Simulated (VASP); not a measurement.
Wanted: the native input for a VASP 6.6.1 run.

```
Task                   : single point
Functional             : LDA
Potentials or basis    : VASP PAW LDA potentials, release 64 (Li_sv)
Cutoff                 : 750 eV
k mesh                 : 21 × 21 × 21
Occupations            : fermi-dirac, width 0.1 eV
Spin                   : no spin polarisation
Dipole correction      : no
Further INCAR settings : ALGO = Normal; EDIFF = 1e-06; NBANDS = 8
```

The structure of Li lies in POSCAR:

```
Li
1.0
   -1.2635382691      1.2635382691      1.2635382691
    1.2635382691     -1.2635382691      1.2635382691
    1.2635382691      1.2635382691     -1.2635382691
Li
1
Direct
    0.0000000000      0.0000000000      0.0000000000
```

The input as run:

INCAR

```
ALGO     = Normal         # electronic algorithm
EDIFF    = 1E-6           # SCF threshold, eV
ENCUT    = 750            # plane-wave cutoff, eV
GGA      = CA             # functional
GGA_COMPAT= F            
ISIF     = 2              # what is computed and relaxed
ISMEAR   = -1             # smearing method
LASPH    = T              # aspherical terms in the spheres
LCHARG   = F              # write CHGCAR
LREAL    = F              # projectors in reciprocal space
LWAVE    = F              # write WAVECAR
NBANDS   = 8              # bands
NELM     = 120            # most SCF steps
PREC     = Accurate       # precision mode
SIGMA    = 0.1            # smearing width, eV
```

KPOINTS

```
k-points
0
Gamma
  21 21 21
```

Potentials or basis: VASP PAW LDA potentials, release 64 (Li_sv).

Launch:

```sh
$ cat potpaw_LDA.64/Li_sv/POTCAR > POTCAR
$ mpirun -np 1 vasp_std > vasp.out
```

Results of the run:

| Property | Result |
| --- | --- |
| Pressure | 54.3 GPa |
| Band gap on the k mesh | zero (an odd number of electrons rules out a gap without spin polarisation) |

Caveat: the cell stands under pressure.

Run time: 10 s on 1 thread of Intel Xeon 8481C, with other jobs on the host, peak memory 0.13 GiB.
